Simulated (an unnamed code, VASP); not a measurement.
# Be: VASP beside the unnamed code

File INCAR:

```
PREC = Accurate
ENCUT = 600
EDIFF = 1E-6
ISMEAR = 0
SIGMA = 0.1
LREAL = F
LASPH = T
NELM = 120
ALGO = Normal
ISIF = 2
LWAVE = F
LCHARG = F
GGA = PS
NBANDS = 7
GGA_COMPAT = F
```

File KPOINTS:

```
Automatic mesh
0
Gamma
  18 18 18
```

The input POSCAR:

```
Be
1.0
    0.0000000000      2.0901949880      2.0901949880
    2.0901949880      0.0000000000      2.0901949880
    2.0901949880      2.0901949880      0.0000000000
Be
1
Direct
    0.0000000000      0.0000000000      0.0000000000
```

Input for the unnamed code:

```yaml
crystal:
  lattice:
    - [0.0, 2.090194988, 2.090194988]
    - [2.090194988, 0.0, 2.090194988]
    - [2.090194988, 2.090194988, 0.0]
  atoms:
    - { symbol: Be, position: [0.0, 0.0, 0.0] }
basis:
  ecutwfc: 420
kpoints:
  mp_grid: { grid: [18, 18, 18] }
hamiltonian:
  xc: pbesol
scf:
  occupations: { method: gaussian, width: 0.1 }
output:
  forces: true
  stress: true
  eigenvalues: true
```

Alike in both runs: task single point; functional PBEsol; k mesh 18 × 18 × 18; occupations gaussian, width 0.1 eV; no spin polarisation.

|  | VASP | unnamed code |
| --- | --- | --- |
| version | VASP 6.6.1 | unnamed code |
| potentials or method | VASP PAW PBE potentials, release 64 (Be) | scalar-relativistic, plane waves, PAW |
| plane-wave cutoff (eV) | 600 | 420 |
| valence electrons in the cell | 2 | 2 |

```csv
,VASP,unnamed code,unnamed code less VASP
gap on the k mesh at the Fermi level (eV),none,none,-
pressure (GPa),-23.2,-23.2,-0.02
```

VASP's potentials were made for PBE, not for PBEsol. A gap of «none» marks a metal or a gap that the smearing closes. With one functional, cell and mesh, what is left measures potentials, basis and numerics.

Time and hardware:

|  | VASP | unnamed code |
| --- | --- | --- |
| wall time | not given | 3 s |
| run on | 1 core | 1 thread |
| processor | Intel Xeon Platinum 8259CL (Skylake/Cascade Lake) | not recorded |
| launch command | `mpirun -np 1 vasp_std > vasp.out` | `dft run input.yaml --threads 1 --pin off --max-ram 1331MiB --backend cpu --events-out ev --progress --plain --runs-dir out` |

Each run was timed once on a shared host, so it is rough. A time includes anything else that the run computed. The unnamed code was a development build. These times show the scale of the cost.
